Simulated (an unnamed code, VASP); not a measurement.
# SnH2: VASP beside the unnamed code

```
Sn H
1.0
     1.60761   -7.98532    0.00000
     1.60761    7.98532    0.00000
     0.00000    0.00000    3.33141
Sn H
2 4
Direct
  0.37770 0.62230 0.75000
  0.62230 0.37770 0.25000
  0.09038 0.90962 0.75000
  0.90962 0.09038 0.25000
  0.80241 0.19759 0.75000
  0.19759 0.80241 0.25000
```

Change from the starting cell: species swapped into the YbSb2 type (Cmcm, No. 63).

Alike in both runs: functional PBE; k mesh 3 × 3 × 3; occupations gaussian, width 0.15 eV; no spin polarisation.

The unnamed code relaxed the structure, and its values are those at the end. VASP's run is a single point on that final structure, the one shown.

|  | VASP | unnamed code |
| --- | --- | --- |
| version | VASP 6.6.1 | unnamed code |
| potentials or method | VASP PAW PBE potentials, release 64 (Sn_d, H), cutoff 500 eV | scalar-relativistic, plane waves, PAW |
| valence electrons in the cell | 32 | 32 |

The unnamed code gave:

```
gap on the k mesh at the Fermi level (eV) : none
pressure (GPa)                            : 0.0
rms of the force components (eV/Å)        : 0.006
```

Problem. Which values does VASP return?

Solution. gap on the k mesh at the Fermi level (eV): none; pressure (GPa): -0.1; rms of the force components (eV/Å): 0.005.

A gap of «none» marks a metal or a gap that the smearing closes. The functional is the same, so the differences come from potentials, cutoffs and numerics.

The k mesh is coarse, so the values compare programs but aren't converged.

Run times:

- unnamed code: 19 s of wall time on 1 thread of an Arm Neoverse V1, started by `dft run input.yaml --threads 1 --pin off --max-ram 2560MiB --backend cpu --events-out ev --progress --plain --runs-dir out`.

Each time is that of a single run on a host shared with other jobs, which can slow it. The unnamed code's time covers its whole relaxation, of 14 steps. The unnamed code was a development build. These times show the scale of the cost.
